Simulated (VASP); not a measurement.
CsPbCl3:

```
CELL_PARAMETERS angstrom
5.60500 0.00000 0.00000
0.00000 5.60500 0.00000
0.00000 0.00000 5.60500
ATOMIC_POSITIONS crystal
Cs 0.00000 0.00000 0.00000
Pb 0.50000 0.50000 0.50000
Cl 0.50000 0.50000 0.00000
Cl 0.00000 0.50000 0.50000
Cl 0.50000 0.00000 0.50000
```

Base run:

* Program: VASP 6.6.1
* Functional: LDA
* Potentials or basis: VASP PAW LDA potentials, release 64 (Cs_sv, Pb_d, Cl)
* Cutoff: 500 eV
* k mesh: 6 × 6 × 6
* Occupations: gaussian, width 0.01 eV
* Spin: no spin polarisation

Its results: band gap on the k mesh 1.71 eV; pressure -1.2 GPa.

Q: The run is repeated on the same cell with these changes: k mesh from 6 × 6 × 6 to 2 × 2 × 2. What comes out?

A: Band gap on the k mesh 1.63 eV; pressure 0.2 GPa.

Caveats: some runs use coarse meshes; spin-orbit coupling is left out, which moves the levels of the heavy elements.

A k mesh can miss the band edges.

Run times: of two timed runs behind this (LDA single point; inputs of 5 atoms), the shorter took 22 s of wall time and the longer 2.2 min, on one MPI rank of Intel Xeon 8481C. Launch command: `mpirun -np 1 vasp_std > vasp.out`. The hosts were shared with other jobs, which can slow a run.
